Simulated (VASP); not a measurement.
Input of a VASP 6.6.1 run:

Contents of INCAR:

```
SYSTEM = MgO
ALGO     = Normal         ! electronic algorithm
EDIFF    = 1E-6           ! SCF threshold, eV
ENCUT    = 600            ! plane-wave cutoff, eV
GGA      = PE             ! functional
GGA_COMPAT= .FALSE.      
ISIF     = 2              ! what is computed and relaxed
ISMEAR   = 0              ! smearing method
IVDW     = 12             ! dispersion correction
LASPH    = .TRUE.         ! aspherical terms in the spheres
LCHARG   = .FALSE.        ! write CHGCAR
LREAL    = .FALSE.        ! projectors in reciprocal space
LWAVE    = .FALSE.        ! write WAVECAR
NBANDS   = 11             ! bands
NELM     = 120            ! most SCF steps
PREC     = Accurate       ! precision mode
SIGMA    = 0.02           ! smearing width, eV
```

File KPOINTS:

```
k-points
0
G
  10 10 10
  0 0 0
```

Contents of POSCAR:

```
MgO
1.0
    0.0000000000      2.1038300537      2.1038300537
    2.1038300537      0.0000000000      2.1038300537
    2.1038300537      2.1038300537      0.0000000000
Mg O
1 1
Direct
    0.0000000000      0.0000000000      0.0000000000
    0.5000000000      0.5000000000      0.5000000000
```

Potentials or basis: VASP PAW PBE potentials, release 64 (Mg, O).

The run is started by

```console
$ cat potpaw_PBE.64/Mg/POTCAR potpaw_PBE.64/O/POTCAR > POTCAR
$ mpirun -np 1 vasp_std > vasp.out
```

(1) What does it give for the dispersion energy per atom?

(2) Predict the pressure.

(3) Estimate the band gap on the k mesh.

## Answers

(1) -0.294 eV.

(2) -1.0 GPa.

(3) 4.76 eV.

**The experiment to reproduce.**

From “Electronic structure of alkaline earth and post-transition metal oxides”, 2009, arxiv:0908.1581, for a bulk crystal of MgO: band gap 7.83 eV.

A measured gap of MgO is 7.83 eV (quoted in “Electronic structure of alkaline earth and post-transition metal oxides”, 2009, arxiv:0908.1581); the calculated 4.76 eV misses it by -3.07 eV. The value is that of PBE+D3(BJ), without temperature or zero-point motion. Semilocal functionals fall short of measured gaps as a rule.

Time and hardware: the PBE+D3(BJ) single point behind this (2 atoms in its input) needed 17 s (wall time) on one MPI rank of Intel Xeon 8481C. The host was shared with other jobs.
